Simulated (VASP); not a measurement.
# AlN in VASP: notebook, part 2 of 2

VASP 6.6.1.

## Step 5: Single point, PBE

This run uses another cell than the first one.

File INCAR:

```
SYSTEM = AlN
ALGO = Normal
DIPOL = 0.5 0.5 0.500
EDIFF = 1E-6
ENCUT = 520
GGA = PE
GGA_COMPAT = .False.
IDIPOL = 3
ISIF = 2
ISMEAR = 0
LASPH = .True.
LCHARG = .True.
LDIPOL = .True.
LELF = .True.
LREAL = .False.
LVACPOTAV = .True.
LVHAR = .True.
LWAVE = .False.
NBANDS = 11
NELM = 120
NELMDL = -8
PREC = Accurate
SIGMA = 0.02
```

File KPOINTS:

```
k-points
0
Gamma
  9 9 1
  0 0 0
```

File POSCAR:

```
AlN
1.0
    2.9310000000      0.0000000000      0.0000000000
   -1.4655000000      2.5383204585      0.0000000000
    0.0000000000      0.0000000000     28.0000000000
Al N
1 1
Direct
    0.3333333333      0.6666666667      0.5025535714
    0.6666666667      0.3333333333      0.4974464286
```

Potentials or basis: VASP PAW PBE potentials, release 64 (Al, N).

Command:

```bash
$ cat potpaw_PBE.64/Al/POTCAR potpaw_PBE.64/N/POTCAR > POTCAR
$ mpirun -np 1 vasp_std > vasp.out
```

OUTCAR:

```text
SYSTEM = AlN
   EDIFF = 1E-6
   ENCUT = 520
   GGA = PE
   ISIF = 2
   ISMEAR = 0
   LASPH = .True.
   LREAL = .False.
   NELM = 120
   NELMDL = -8
   PREC = Accurate

 ion  position               nearest neighbor table
   1  0.333  0.667  0.503-   2 1.70   2 1.70   2 1.70
   2  0.667  0.333  0.497-   1 1.70   1 1.70   1 1.70

  LATTYP: Found a hexagonal cell.
 ALAT       =     2.9310000000
 C/A-ratio  =     9.5530535653

  Lattice vectors:

 A1 = (   2.9310000000,   0.0000000000,   0.0000000000)
 A2 = (  -1.4655000000,   2.5383204585,   0.0000000000)
 A3 = (   0.0000000000,   0.0000000000,  28.0000000000)

Analysis of symmetry for initial positions (statically):
=====================================================================
 Subroutine PRICEL returns:
 Original cell was already a primitive cell.

 Routine SETGRP: Setting up the symmetry group for a
 hexagonal supercell.

 Subroutine GETGRP returns: Found  6 space group operations
 (whereof  6 operations were pure point group operations)
 out of a pool of 24 trial point group operations.

The static configuration has the point symmetry C_3v.

Analysis of symmetry for dynamics (positions and initial velocities):
=====================================================================
 Subroutine PRICEL returns:
 Original cell was already a primitive cell.

 Routine SETGRP: Setting up the symmetry group for a
 hexagonal supercell.

 Subroutine GETGRP returns: Found  6 space group operations
 (whereof  6 operations were pure point group operations)
 out of a pool of 24 trial point group operations.

The dynamic configuration has the point symmetry C_3v.

 Subroutine INISYM returns: Found  6 space group operations
 (whereof  6 operations are pure point group operations),
 and found     1 'primitive' translations

----------------------------------------------------------------------------------------

[... 108 lines left out ...]
   LEPSILON=     F    determine dielectric tensor
   LRPA    =     F    only Hartree local field effects (RPA)
 non-spin polarized calculation
 Gauss-broadening in eV      SIGMA  =   0.02
  energy-cutoff  :      520.00
  volume of cell :      208.31
 maximum number of plane-waves:      5721
 NGX is ok and might be reduce to    24
   NGX = 11   NGY = 11   NGZ =105

 number of electron       8.0000001 magnetization

 dipolmoment           0.000000      0.000000     -0.051329 electrons x Angstroem

 Free energy of the ion-electron system (eV)
  ---------------------------------------------------
  ext. energy  EPLUGINS =         0.00000000
  ---------------------------------------------------
  free energy    TOTEN  =       -13.31450498 eV

  energy without entropy =      -13.31450498  energy(sigma->0) =      -13.31450498

 E-fermi :  -4.1529     XC(G=0):  -1.5624

 val. band max:       -4.2909768680   @ k =   0.3333   0.3333   0.0000
 cond. band min:      -1.2671871517   @ k =   0.0000   0.0000   0.0000
 fundamental gap:      3.0237897164
 Fermi energy:        -4.1528869374

 k-point     1 :       0.0000    0.0000    0.0000
  band No.  band energies     occupation
      1     -18.4706      2.00000
      2      -6.9829      2.00000
      3      -4.6910      2.00000
      4      -4.6910      2.00000
      5      -1.2672      0.00000
      6       0.5188      0.00000
      7       0.8855      0.00000
      8       1.4200      0.00000
      9       1.7727      0.00000
     10       2.3921      0.00000
     11       2.6099      0.00000
[... 141 lines left out ...]
 k-point    12 :       0.3333    0.3333    0.0000
  band No.  band energies     occupation
      1     -16.4172      2.00000
      2      -8.1068      2.00000
      3      -7.9085      2.00000
      4      -4.2910      2.00000
      5       2.3288      0.00000
      6       3.9679      0.00000
      7       5.4002      0.00000
      8       6.4883      0.00000
      9       6.7290      0.00000
     10       8.1148      0.00000
     11       8.3688      0.00000

------------------------ aborting loop because EDIFF is reached ----------------------------------------

  FORCE on cell =-STRESS in cart. coord.  units (eV):
  Direction    XX          YY          ZZ          XY          YZ          ZX
  --------------------------------------------------------------------------------------
  -------------------------------------------------------------------------------------
  Total        8.2161388      8.2161388     -0.0815365     -0.0000000      0.0000000      0.0000000
  in kB       63.1914102     63.1914102     -0.6271083     -0.0000000      0.0000000      0.0000000
  external PRESSURE =      41.9185707 kB  Pullay stress =       0.0000000 kB

 VOLUME and BASIS-vectors are now :
 -----------------------------------------------------------------------------
  energy-cutoff  :      520.00
  volume of cell :      208.31
      direct lattice vectors                 reciprocal lattice vectors
     2.931000000  0.000000000  0.000000000     0.341180484  0.196980645  0.000000000
    -1.465500000  2.538320458  0.000000000     0.000000000  0.393961289  0.000000000
     0.000000000  0.000000000 28.000000000     0.000000000  0.000000000  0.035714286

 POSITION                                       TOTAL-FORCE (eV/Angst)
 -----------------------------------------------------------------------------------
     -0.00000      1.69221     14.07150         0.000000      0.000000     -0.489864
      1.46550      0.84611     13.92850        -0.000000     -0.000000      0.489864
 -----------------------------------------------------------------------------------
    total drift:                               -0.000000      0.000000      0.000017

  FREE ENERGIE OF THE ION-ELECTRON SYSTEM (eV)
  ---------------------------------------------------
  free  energy   TOTEN  =       -13.3145049771 eV

  energy  without entropy=      -13.3145049771  energy(sigma->0) =      -13.31450498

 vacuum level on the upper side and lower side of the slab         0.471         1.720
```

stdout:

```text
POSCAR found type information on POSCAR AlN
 POSCAR found :  2 types and       2 ions
 scaLAPACK will be used
 LDA part: xc-table for (Slater+PW92), standard interpolation
 POSCAR, INCAR and KPOINTS ok, starting setup
 FFT: planning ... GRIDC
 FFT: planning ... GRID_SOFT
 FFT: planning ... GRID
 WAVECAR not read
 entering main loop
 -----------------------------------------------------------------------------
|                                                                             |
|           W    W    AA    RRRRR   N    N  II  N    N   GGGG   !!!           |
|           W    W   A  A   R    R  NN   N  II  NN   N  G    G  !!!           |
|           W    W  A    A  R    R  N N  N  II  N N  N  G       !!!           |
|           W WW W  AAAAAA  RRRRR   N  N N  II  N  N N  G  GGG   !            |
|           WW  WW  A    A  R   R   N   NN  II  N   NN  G    G                |
|           W    W  A    A  R    R  N    N  II  N    N   GGGG   !!!           |
|                                                                             |
|     Did not find any points to average over, which means that no vacuum     |
|     field-free region was found. Please increase the size of  your cell     |
|     in the dimension of the dipole correction to obtain accurate            |
|     workfunction values.                                                    |
|                                                                             |
 -----------------------------------------------------------------------------
```

It took 66 s on 1 thread of Intel Xeon (Emerald Rapids), shared host; peak memory 0.33 GiB.

Results:

* Free energy: -13.3145 eV
* Largest force: 0.490 eV/Å
* Band gap on the k mesh: 3.02 eV (least direct gap 3.42 eV)

Forces in eV/Å, atoms in the order of the input:
```
Al   0.000  0.000 -0.490
N    0.000  0.000  0.490
```

## Step 6: Summary

| cell | gap on the mesh (eV) | largest force (eV/Å) |
| --- | --- | --- |
| a = 3.283, b = 3.283, c = 28.000 Å, angles 90.0, 90.0, 120.0°, 2 atoms, atomic positions A | 2.08 | 1.78 |
| a = 3.233, b = 3.233, c = 28.000 Å, angles 90.0, 90.0, 120.0°, 2 atoms, atomic positions B | none | 5.92 |
| a = 3.032, b = 3.032, c = 28.000 Å, angles 90.0, 90.0, 120.0°, 2 atoms, atomic positions C | 0.66 | 4.18 |
| a = 2.931, b = 2.931, c = 28.000 Å, angles 90.0, 90.0, 120.0°, 2 atoms, atomic positions D | 3.02 | 0.49 |

Alike in all rows: task single point; level PBE; potentials or basis VASP PAW PBE potentials, release 64 (Al, N); no spin polarisation; k mesh 9 × 9 × 1; cutoff (eV) 520; smearing gaussian 0.02 eV.

Caveats: semilocal functionals underestimate gaps, and a narrow one can read as zero (at least some runs).

Total energies depend on the potentials used, so only differences within one code and one set of settings carry meaning.
